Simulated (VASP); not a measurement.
# SnTe2 (P4_2/mnm) in VASP: a series of runs

SnTe2 is run at these levels: LDA, PBE; tasks: single point.

Everything below comes from runs of VASP 6.6.1. Logs are shortened: lines on timing, memory, paths and dates and some standing lists are left out, and cuts for length are marked.

## (1) The cell of the first run

Symmetry: P4_2/mnm, No. 136, tetragonal system. The conventional cell has a = 6.959 Å, b = 6.959 Å, c = 4.418 Å, α = 90.00°, β = 90.00°, γ = 90.00°. Within 3.9 Å of Sn (site symmetry mmm) lie 6 Te at 2.94 to 2.98 Å. Te (site symmetry m2m) has 3 Sn at 2.94 to 2.98 Å and 1 Te at 3.89 Å within 3.9 Å.

## (2) Single point, LDA

INCAR reads:

```
  ALGO = Normal
  EDIFF = 1E-7
  ENCUT = 520
  GGA = CA
  ISIF = 2
  ISMEAR = -1
  LASPH = True
  LCHARG = False
  LREAL = False
  LWAVE = False
  NBANDS = 35
  NELM = 60
  PREC = Accurate
  SIGMA = 0.02
```

KPOINTS reads:

```
k-points
0
Gamma
  4 4 6
```

POSCAR reads:

```
SnTe2
1.0
    6.9585660208      0.0000000000      0.0000000000
    0.0000000000      6.9585660208      0.0000000000
    0.0000000000      0.0000000000      4.4179121918
Sn Te
2 4
Direct
    0.0000000000      0.0000000000      0.0000000000
    0.5000000000      0.5000000000      0.5000000000
    0.3023537548      0.3023537548      0.0000000000
    0.1976462452      0.8023537548      0.5000000000
    0.8023537548      0.1976462452      0.5000000000
    0.6976462452      0.6976462452      0.0000000000
```

Potentials or basis: VASP PAW LDA potentials, release 64 (Sn_d, Te).

Started as:

```console
> cat potpaw_LDA.64/Sn_d/POTCAR potpaw_LDA.64/Te/POTCAR > POTCAR
> mpirun -np 1 vasp_std > vasp.out
```

OUTCAR:

```text
EDIFF = 1E-7
   ENCUT = 520
   GGA = CA
   ISIF = 2
   ISMEAR = -1
   LASPH = True
   LREAL = False
   NELM = 60
   PREC = Accurate

 ion  position               nearest neighbor table
   1  0.000  0.000  0.000-   4 2.94   5 2.94   4 2.94   5 2.94   3 2.98   6 2.98
   2  0.500  0.500  0.500-   3 2.94   6 2.94   3 2.94   6 2.94   5 2.98   4 2.98
   3  0.302  0.302  0.000-   2 2.94   2 2.94   1 2.98
   4  0.198  0.802  0.500-   1 2.94   1 2.94   2 2.98
   5  0.802  0.198  0.500-   1 2.94   1 2.94   2 2.98
   6  0.698  0.698  0.000-   2 2.94   2 2.94   1 2.98

  LATTYP: Found a simple tetragonal cell.
 ALAT       =     6.9585660208
 C/A-ratio  =     0.6348883058

  Lattice vectors:

 A1 = (   6.9585660208,   0.0000000000,   0.0000000000)
 A2 = (   0.0000000000,   6.9585660208,   0.0000000000)
 A3 = (   0.0000000000,   0.0000000000,   4.4179121918)

Analysis of symmetry for initial positions (statically):
=====================================================================
 Subroutine PRICEL returns:
 Original cell was already a primitive cell.

 Routine SETGRP: Setting up the symmetry group for a
 simple tetragonal supercell.

 Subroutine GETGRP returns: Found 16 space group operations
 (whereof  8 operations were pure point group operations)
 out of a pool of 16 trial point group operations.

The static configuration has the point symmetry D_2h.
 The point group associated with its full space group is D_4h.

Analysis of symmetry for dynamics (positions and initial velocities):
=====================================================================
 Subroutine PRICEL returns:
 Original cell was already a primitive cell.

 Routine SETGRP: Setting up the symmetry group for a
 simple tetragonal supercell.

 Subroutine GETGRP returns: Found 16 space group operations
 (whereof  8 operations were pure point group operations)
 out of a pool of 16 trial point group operations.

The dynamic configuration has the point symmetry D_2h.
 The point group associated with its full space group is D_4h.

 Subroutine INISYM returns: Found 16 space group operations
 (whereof  8 operations are pure point group operations),
 and found     1 'primitive' translations

----------------------------------------------------------------------------------------

                                     Primitive cell

  volume of cell :     213.9226

  direct lattice vectors                    reciprocal lattice vectors
     6.958566021  0.000000000  0.000000000     0.143707769  0.000000000  0.000000000
     0.000000000  6.958566021  0.000000000     0.000000000  0.143707769  0.000000000
     0.000000000  0.000000000  4.417912192     0.000000000  0.000000000  0.226351262

  length of vectors
     6.958566021  6.958566021  4.417912192     0.143707769  0.143707769  0.226351262

  position of ions in fractional coordinates (direct lattice)
     0.000000000  0.000000000  0.000000000
     0.500000000  0.500000000  0.500000000
     0.302353755  0.302353755  0.000000000
     0.197646245  0.802353755  0.500000000
     0.802353755  0.197646245  0.500000000
     0.697646245  0.697646245  0.000000000

  ion indices of the primitive-cell ions
   primitive index   ion index
                 1           1
                 2           2
                 3           3
                 4           4
                 5           5
                 6           6

----------------------------------------------------------------------------------------

 KPOINTS: k-points

Automatic generation of k-mesh.
 Grid dimensions read from file:
 generate k-points for:    4    4    6

 Generating k-lattice:

  Cartesian coordinates                     Fractional coordinates (reciprocal lattice)
     0.035926942  0.000000000  0.000000000     0.250000000  0.000000000  0.000000000
     0.000000000  0.035926942  0.000000000     0.000000000  0.250000000  0.000000000
     0.000000000  0.000000000  0.037725210     0.000000000  0.000000000  0.166666667

  Length of vectors
     0.035926942  0.035926942  0.037725210

  Shift w.r.t. Gamma in fractional coordinates (k-lattice)
     0.000000000  0.000000000  0.000000000

 Subroutine IBZKPT returns following result:
 ===========================================

 Found     24 irreducible k-points:

 Following reciprocal coordinates:
            Coordinates               Weight
  0.000000  0.000000  0.000000      1.000000
  0.250000  0.000000  0.000000      4.000000
  0.500000  0.000000  0.000000      2.000000
  0.250000  0.250000  0.000000      4.000000
  0.500000  0.250000  0.000000      4.000000
  0.500000  0.500000  0.000000      1.000000
[... 16 lines left out ...]
  0.500000  0.250000  0.500000      4.000000
  0.500000  0.500000  0.500000      1.000000
   k-points           NKPTS =     24   k-points in BZ     NKDIM =     24   number of bands    NBANDS=     35
   number of dos      NEDOS =    301   number of ions     NIONS =      6
   total plane-waves  NPLWV = 104976
   dimension x,y,z NGX =    54 NGY =   54 NGZ =   36
   dimension x,y,z NGXF=   108 NGYF=  108 NGZF=   72
   ions per type =               2   4
   NGX,Y,Z   is equivalent  to a cutoff of  12.90, 12.90, 13.55 a.u.
   NGXF,Y,Z  is equivalent  to a cutoff of  25.80, 25.80, 27.09 a.u.
 SYSTEM =  unknown system
   PREC   = accura    normal or accurate (medium, high low for compatibility)
   ISTART =      0    job   : 0-new  1-cont  2-samecut
   ICHARG =      2    charge: 1-file 2-atom 10-const
   ISPIN  =      1    spin polarized calculation?
   LNONCOLLINEAR =      F non collinear calculations
   LSORBIT =      F    spin-orbit coupling
   LASPH  =      T    aspherical Exc in radial PAW
   ENCUT  =  520.0 eV  38.22 Ry    6.18 a.u.  12.94 12.94  8.21*2*pi/ulx,y,z
   NELM   =     60;   NELMIN=  2; NELMDL= -5     # of ELM steps
   EDIFF  = 0.1E-06   stopping-criterion for ELM
   LREAL  =      F    real-space projection
   EDIFFG = 0.1E-05   stopping-criterion for IOM
   NSW    =      0    number of steps for IOM
   IBRION =     -1    ionic relax: 0-MD 1-quasi-New 2-CG
   NFREE  =      0    steps in history (QN), initial steepest desc. (CG)
   ISIF   =      2    stress and relaxation
   ISYM   =      2    0-nonsym 1-usesym 2-fastsym
   POTIM  = 0.5000    time-step for ionic-motion
   TEBEG  =    0.0;   TEEND  =   0.0 temperature during run
   PSTRESS=    0.0 pullay stress
   NELECT =      52.0000    total number of electrons
   NUPDOWN=      -1.0000    fix difference up-down
   EMIN   =  10.00;   EMAX   =-10.00  energy-range for DOS
   EFERMI =   0.00;   METHOD = LEGACY
   ISMEAR =    -1;   SIGMA  =   0.02  broadening in eV -4-tet -1-fermi 0-gaus
   EFERMI_NEDOS =   21; number of points for ismear=-14 and -15
   IALGO  =     38    algorithm
   IMIX   =      4    mixing-type and parameters
     AMIX     =   0.40;   BMIX     =  1.00
     AMIX_MAG =   1.60;   BMIX_MAG =  1.00
  volume/ion in A,a.u.               =      35.65       240.60
  Fermi-wavevector in a.u.,A,eV,Ry     =   1.021701  1.930735 14.202749  1.043873
  Thomas-Fermi vector in A             =   2.155340
   LORBIT       =      0    0 simple, 1 ext, 2 COOP (PROOUT), +10 PAW based schemes
   GGA     = CA    functional components
   LHFCALC =     F    Hartree Fock is set to
   AEXX    =    0.0000 exact exchange contribution
   IVDW    =     0    specifies the selected vdW correction
   LEPSILON=     F    determine dielectric tensor
   LRPA    =     F    only Hartree local field effects (RPA)
 non-spin polarized calculation
  energy-cutoff  :      520.00
  volume of cell :      213.92
 maximum number of plane-waves:      5792
 NGX is ok and might be reduce to    54

 number of electron      51.9999978 magnetization

 Free energy of the ion-electron system (eV)
  ---------------------------------------------------
  ext. energy  EPLUGINS =         0.00000000
  ---------------------------------------------------
  free energy    TOTEN  =       -23.38642137 eV

  energy without entropy =      -23.38218042  energy(sigma->0) =      -23.38430089

 E-fermi :   4.4638     XC(G=0):  -9.0367

 val. band max:        4.4610979767   @ k =   0.0000   0.0000   0.3333
 cond. band min:       4.4966007771   @ k =   0.0000   0.0000   0.0000
 fundamental gap:      0.0355028004
 Fermi energy:         4.4637787669

 k-point     1 :       0.0000    0.0000    0.0000
  band No.  band energies     occupation
      1     -17.0623      2.00000
      2     -17.0543      2.00000
      3     -17.0354      2.00000
      4     -17.0354      2.00000
      5     -17.0086      2.00000
      6     -17.0074      2.00000
[... 27 lines left out ...]
     34       9.2231      0.00000
     35       9.3036      0.00000

 k-point     2 :       0.2500    0.0000    0.0000
  band No.  band energies     occupation
      1     -17.0611      2.00000
      2     -17.0555      2.00000
      3     -17.0354      2.00000
      4     -17.0354      2.00000
      5     -17.0084      2.00000
      6     -17.0076      2.00000
[... 27 lines left out ...]
     34       8.7514      0.00000
     35       9.8114      0.00000

 k-point     3 :       0.5000    0.0000    0.0000
  band No.  band energies     occupation
      1     -17.0583      2.00000
      2     -17.0583      2.00000
      3     -17.0353      2.00000
      4     -17.0353      2.00000
      5     -17.0080      2.00000
      6     -17.0080      2.00000
[... 27 lines left out ...]
     34       7.8944      0.00000
     35      10.5334      0.00000
[... 723 lines left out ...]
 k-point    23 :       0.5000    0.2500    0.5000
  band No.  band energies     occupation
      1     -17.0525      2.00000
      2     -17.0525      2.00000
      3     -17.0468      2.00000
      4     -17.0468      2.00000
      5     -17.0061      2.00000
      6     -17.0061      2.00000
[... 27 lines left out ...]
     34       9.6933      0.00000
     35      10.3441      0.00000

 k-point    24 :       0.5000    0.5000    0.5000
  band No.  band energies     occupation
      1     -17.0504      2.00000
      2     -17.0504      2.00000
      3     -17.0489      2.00000
      4     -17.0489      2.00000
      5     -17.0061      2.00000
      6     -17.0061      2.00000
[... 27 lines left out ...]
     34       9.9011      0.00000
     35       9.9220      0.00000

------------------------ aborting loop because EDIFF is reached ----------------------------------------

  FORCE on cell =-STRESS in cart. coord.  units (eV):
  Direction    XX          YY          ZZ          XY          YZ          ZX
  --------------------------------------------------------------------------------------
  -------------------------------------------------------------------------------------
  Total       -2.7810584     -2.7810584     -2.6443644     -0.0000000      0.0000000      0.0000000
  in kB      -20.8287930    -20.8287930    -19.8050210     -0.0000000      0.0000000      0.0000000
  external PRESSURE =     -20.4875357 kB  Pullay stress =       0.0000000 kB

 VOLUME and BASIS-vectors are now :
 -----------------------------------------------------------------------------
  energy-cutoff  :      520.00
  volume of cell :      213.92
      direct lattice vectors                 reciprocal lattice vectors
     6.958566021  0.000000000  0.000000000     0.143707769  0.000000000  0.000000000
     0.000000000  6.958566021  0.000000000     0.000000000  0.143707769  0.000000000
     0.000000000  0.000000000  4.417912192     0.000000000  0.000000000  0.226351262

 POSITION                                       TOTAL-FORCE (eV/Angst)
 -----------------------------------------------------------------------------------
      0.00000      0.00000      0.00000        -0.000000     -0.000000      0.000000
      3.47928      3.47928      2.20896        -0.000000     -0.000000      0.000000
      2.10395      2.10395      0.00000        -0.043026     -0.043026      0.000000
      1.37533      5.58323      2.20896         0.043026     -0.043026      0.000000
      5.58323      1.37533      2.20896        -0.043026      0.043026      0.000000
      4.85462      4.85462      0.00000         0.043026      0.043026      0.000000
 -----------------------------------------------------------------------------------
    total drift:                                0.000000      0.000000      0.000000

  FREE ENERGIE OF THE ION-ELECTRON SYSTEM (eV)
  ---------------------------------------------------
  free  energy   TOTEN  =       -23.3864213683 eV

  energy  without entropy=      -23.3821804150  energy(sigma->0) =      -23.38430089
```

Wall time 3.6 min (1 thread of Oxide Virtual Turin-like, shared host); peak memory 0.3 GiB.

Results:

```yaml
Free_energy: -23.3864 eV
Pressure: -2.0 GPa
Largest_force: 0.061 eV/Å
Band_gap_on_the_k_mesh: zero (bands 26 and 27 overlap by 0.08 eV)
```

Forces on the atoms (eV/Å):
```
Sn   0.000  0.000  0.000
Sn   0.000  0.000  0.000
Te  -0.043 -0.043  0.000
Te   0.043 -0.043  0.000
Te  -0.043  0.043  0.000
Te   0.043  0.043  0.000
```

Stress tensor (GPa, compression positive):
```
-2.08  0.00  0.00
 0.00 -2.08  0.00
 0.00  0.00 -1.98
```

Caveat: the structure was generated, so it needn't be the stable form of SnTe2; semilocal functionals underestimate gaps, and a narrow one can read as zero; spin-orbit coupling is left out, which moves the levels of the heavy elements.

(Part 1 of 2 ends here.)

The gap in the log of VASP goes by the Fermi energy; the results here count the filled bands.